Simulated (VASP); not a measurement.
Set up this calculation in VASP 6.6.1, as the native input.

```yaml
Task: single point
Functional: PBE
Potentials_or_basis: VASP PAW PBE potentials, release 64 (Sr_sv)
Cutoff: 520 eV
k_mesh: 11 × 11 × 11
Occupations: fermi-dirac, width 0.08 eV
Spin: no spin polarisation
Dipole_correction: no
Further_INCAR_settings: ALGO = Normal; EDIFF = 1e-06; NBANDS = 17
```

The structure of Sr lies in POSCAR:

```
Sr
1.0
    0.0000000000      4.7768458055      4.7768458055
    4.7768458055      0.0000000000      4.7768458055
    4.7768458055      4.7768458055      0.0000000000
Sr
2
Direct
    0.0000000000      0.0000000000      0.0000000000
    0.2500000000      0.2500000000      0.2500000000
```

This cell differs from its parent crystal: volume scaled by 0.98.

These files were run (other wordings do the same):

INCAR

```
ALGO = Normal
EDIFF = 1E-6
ENCUT = 520
GGA = PE
ISIF = 2
ISMEAR = -1
LASPH = T
LCHARG = T
LELF = T
LREAL = F
LVHAR = T
LWAVE = F
NBANDS = 17
NELM = 60
PREC = Accurate
SIGMA = 0.08
```

KPOINTS

```
k-points
0
Gamma
  11 11 11
```

Potentials or basis: VASP PAW PBE potentials, release 64 (Sr_sv).

Run with:

```console
$ cat potpaw_PBE.64/Sr_sv/POTCAR > POTCAR
$ mpirun -np 1 vasp_std > vasp.out
```

It gave:

| Quantity | Value |
| --- | --- |
| Pressure | 0.1 GPa |
| Band gap on the k mesh | zero (band 10 reaches 0.37 eV, above the bottom of band 11 at -0.36 eV) |

Run time: 4.6 min on 1 thread of Oxide Virtual Turin-like Processor, with other jobs on the host, peak memory 0.4 GiB.
